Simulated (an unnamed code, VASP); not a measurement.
# CdO: VASP and the unnamed code over several settings

```
Cd O
1.0
     0.00000    2.34950    2.34950
     2.34950    0.00000    2.34950
     2.34950    2.34950    0.00000
Cd O
1 1
Cartesian
  0.0000 0.0000 0.0000
  2.3495 2.3495 2.3495
```

Single points on this cell with VASP 6.6.1 and the unnamed code. Each row is one pair of runs. Alike in all rows: spin: off; k mesh: 10 × 10 × 10; smearing: fermi-dirac, width 0.05 eV; the unnamed code's potentials, cutoff: unnamed-code PAW, 420 eV.

```csv
level,"VASP's potentials, cutoff","gap on the k mesh at the Fermi level (eV), VASP","gap on the k mesh at the Fermi level (eV), the unnamed code","pressure (GPa), VASP","pressure (GPa), the unnamed code"
"b88 exchange, pbe correlation","VASP PAW PBE potentials, release 64 (Cd, O), 600 eV",none,none,6.9,5.6
RPBE+D3(BJ),"VASP PAW PBE potentials, release 64 (Cd_sv_GW, O), 700 eV",none,none,-11.0,-10.8
PBE+D4,"VASP PAW PBE potentials, release 64 (Cd_sv_GW, O), 700 eV",none,none,2.3,2.5
```

Pressure (GPa): the two programs differ by at most 1.26.

VASP's potentials hold 18 valence electrons a cell and the unnamed code's 26 in some rows, so a difference there can come from the potentials and not from the codes.

A gap of «none» marks a metal or a gap that the smearing closes.

The unnamed code was a development build.
